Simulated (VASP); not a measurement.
Wanted: the native input for a VASP 6.6.1 run.

```
Task                   : single point
Functional             : PBE
Potentials or basis    : VASP PAW PBE potentials, release 64 (Sn_d, C)
Cutoff                 : 600 eV
k mesh                 : 3 × 3 × 3
Occupations            : gaussian, width 0.2 eV
Spin                   : no spin polarisation
Dipole correction      : no
Further INCAR settings : ALGO = Normal; EDIFF = 1e-06; NBANDS = 41
```

The structure of Sn3C5 lies in POSCAR:

```
Sn3C5
1.0
    4.7318752063      0.0000000000      0.0000000000
    0.0000000000      4.7318752063      0.0000000000
    0.0000000000      0.0000000000      4.7318752063
Sn C
3 5
Direct
    0.0000000000      0.5000000000      0.5000000000
    0.5000000000      0.0000000000      0.5000000000
    0.5000000000      0.5000000000      0.0000000000
    0.1982670034      0.1982670034      0.1982670034
    0.8017329966      0.8017329966      0.1982670034
    0.8017329966      0.1982670034      0.8017329966
    0.1982670034      0.8017329966      0.8017329966
    0.0000000000      0.0000000000      0.0000000000
```

The cell was generated, and may not be a known phase.

The input as run:

INCAR

```
SYSTEM = Sn3C5
PREC     = Accurate       ! precision mode
ENCUT    = 600            ! plane-wave cutoff, eV
EDIFF    = 1E-6           ! SCF threshold, eV
ISMEAR   = 0              ! smearing method
SIGMA    = 0.2            ! smearing width, eV
LREAL    = .FALSE.        ! projectors in reciprocal space
LASPH    = .TRUE.         ! aspherical terms in the spheres
NELM     = 120            ! most SCF steps
ALGO     = Normal         ! electronic algorithm
ISIF     = 2              ! what is computed and relaxed
LWAVE    = .FALSE.        ! write WAVECAR
LCHARG   = .FALSE.        ! write CHGCAR
GGA      = PE             ! functional
NBANDS   = 41             ! bands
GGA_COMPAT= .FALSE.
```

KPOINTS

```
Automatic mesh
0
G
  3 3 3
  0 0 0
```

Potentials or basis: VASP PAW PBE potentials, release 64 (Sn_d, C).

Launch:

```console
$ cat potpaw_PBE.64/Sn_d/POTCAR potpaw_PBE.64/C/POTCAR > POTCAR
$ mpirun -np 1 vasp_std > vasp.out
```

Results of the run:

The pressure is -0.2 GPa and the largest force is 0.105 eV/Å. The band gap on the k mesh is zero (bands 31 and 32 overlap by 0.06 eV).

Caveat: the k points lie up to 0.44 Å⁻¹ apart; semilocal functionals underestimate gaps, and a narrow one can read as zero; spin-orbit coupling is left out, which moves the levels of the heavy elements.

Wall time 24 s on 1 thread of Intel Xeon 8481C, with other jobs on the host, peak memory 0.24 GiB.
